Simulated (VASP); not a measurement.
Set up this calculation in VASP 6.6.1, as the native input.

- Task: single point
- Functional: LDA
- Potentials or basis: VASP PAW LDA potentials, release 64 (Ba_sv, Ti_sv, O)
- Cutoff: 600 eV
- k mesh: 6 × 6 × 6
- Occupations: gaussian, width 0.05 eV
- Spin: no spin polarisation
- Dipole correction: no
- Further INCAR settings: ALGO = Normal; EDIFF = 1e-06; NBANDS = 28

The structure of BaTiO3 lies in POSCAR:

```
BaTiO3
1.0
    2.7879170987      1.6096046874      2.2805008918
   -2.7879170987      1.6096046874      2.2805008918
    0.0000000000     -3.2192093748      2.2805008918
Ba Ti O
1 1 3
Direct
    0.0662972661      0.0662972661      0.0662972661
    0.5093382133      0.5093382133      0.5093382133
    0.4910325072      0.4910325072      0.9867745297
    0.4910325072      0.9867745297      0.4910325072
    0.9867745297      0.4910325072      0.4910325072
```

This cell differs from its parent crystal: atom 1 (Ba) moved -0.450 Å towards its neighbour atom 2 (Ti) at 3.360 Å.

The input as run:

INCAR

```
PREC = Accurate
ENCUT = 600
EDIFF = 1E-6
ISMEAR = 0
SIGMA = 0.05
LREAL = False
LASPH = True
NELM = 120
ALGO = Normal
ISIF = 2
LWAVE = False
LCHARG = True
GGA = CA
LELF = True
LVHAR = True
NBANDS = 28
GGA_COMPAT = False
```

KPOINTS

```
regular mesh
0
Gamma
  6 6 6
```

Potentials or basis: VASP PAW LDA potentials, release 64 (Ba_sv, Ti_sv, O).

Command:

```console
$ cat potpaw_LDA.64/Ba_sv/POTCAR potpaw_LDA.64/Ti_sv/POTCAR potpaw_LDA.64/O/POTCAR > POTCAR
$ mpirun -np 1 vasp_std > vasp.out
```

Results of the run:

The pressure is 11.5 GPa and the largest force is 5.131 eV/Å. The band gap on the k mesh is 2.12 eV (least direct gap 2.52 eV).

Caveat: the cell differs from its parent crystal (atom 1 (Ba) moved -0.450 Å towards its neighbour atom 2 (Ti) at 3.360 Å); the stress differs along the axes, from 7 to 20 GPa; spin-orbit coupling is left out, which moves the levels of the heavy elements; forces of over 1 eV/Å act on the atoms, so gaps and moduli don't describe the material at rest.

Wall time 61 s on 1 thread of Intel(R) Xeon(R) Processor (Emerald Rapids) (shared host), peak memory 0.2 GiB.
